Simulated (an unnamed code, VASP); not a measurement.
Two plane-wave programs on Rh

File INCAR:

```
  ALGO = Fast
  EDIFF = 1E-6
  ENCUT = 520
  GGA = PS
  ISIF = 2
  ISMEAR = 0
  LASPH = True
  LCHARG = False
  LREAL = False
  LWAVE = False
  NBANDS = 22
  NELM = 80
  PREC = Accurate
  SIGMA = 0.15
```

KPOINTS

```
k-points
0
Gamma
  21 21 12
```

Contents of POSCAR:

```
Rh
1.0
    2.7618337405      0.0000000000      0.0000000000
   -1.3809168702      2.3918181803      0.0000000000
    0.0000000000      0.0000000000      4.1035325716
Rh
2
Direct
    0.6666666667      0.3333333333      0.7500000000
    0.3333333333      0.6666666667      0.2500000000
```

Input for the unnamed code:

```yaml
crystal:
  lattice:
    - [2.7618337405, 0.0, 0.0]
    - [-1.3809168702, 2.3918181803, 0.0]
    - [0.0, 0.0, 4.1035325716]
  atoms:
    - { symbol: Rh, position: [0.6666666667, 0.3333333333, 0.75] }
    - { symbol: Rh, position: [0.3333333333, 0.6666666667, 0.25] }
basis:
  ecutwfc: 420
kpoints:
  mp_grid: { grid: [21, 21, 12] }
hamiltonian:
  xc: pbesol
  pseudopotentials: { kind: paw, paw: { folder: soft_1 } }
scf:
  occupations: { method: gaussian, width: 0.15 }
output:
  forces: true
  stress: true
  eigenvalues: true
```

Alike in both runs: task single point; functional PBEsol; k mesh 21 × 21 × 12; occupations gaussian, width 0.15 eV; no spin polarisation.

|  | VASP | unnamed code |
| --- | --- | --- |
| version | VASP 6.6.1 | unnamed code |
| potentials or method | VASP PAW PBE potentials, release 64 (Rh_pv) | scalar-relativistic, plane waves, PAW |
| plane-wave cutoff (eV) | 520 | 420 |
| valence electrons in the cell | 30 | 34 |

VASP gave:

- gap on the k mesh at the Fermi level (eV): none
- pressure (GPa): 2.5
- traceless stress, the component that is largest in VASP (GPa): 14.73

Q: What did the unnamed code give for the same quantities?

A: gap on the k mesh at the Fermi level (eV): none; pressure (GPa): 2.7; traceless stress, the component that is largest in VASP (GPa): 14.75.

VASP's potentials were made for PBE, not for PBEsol, and the unnamed code warns of the same on its side. A gap of «none» marks a metal or a gap that the smearing closes. VASP's potentials hold 30 valence electrons a cell and the unnamed code's 34, so a difference there can come from the potentials and not from the codes.

Run times:

|  | unnamed code | VASP |
| --- | --- | --- |
| wall time | 18 s | not given |
| run on | 1 thread | 1 core |
| processor | Arm Neoverse N1 | AMD EPYC 7571 |
| launch command | `dft run input.yaml --threads 1 --pin off --max-ram 2048MiB --backend cpu --events-out ev --progress --plain --runs-dir out` | `mpirun -np 1 vasp_std > vasp.out` |

Each run was timed once on a host shared with other jobs, which can slow it. A time includes anything else that the run computed. The unnamed code was a development build. These times show the scale of the cost.
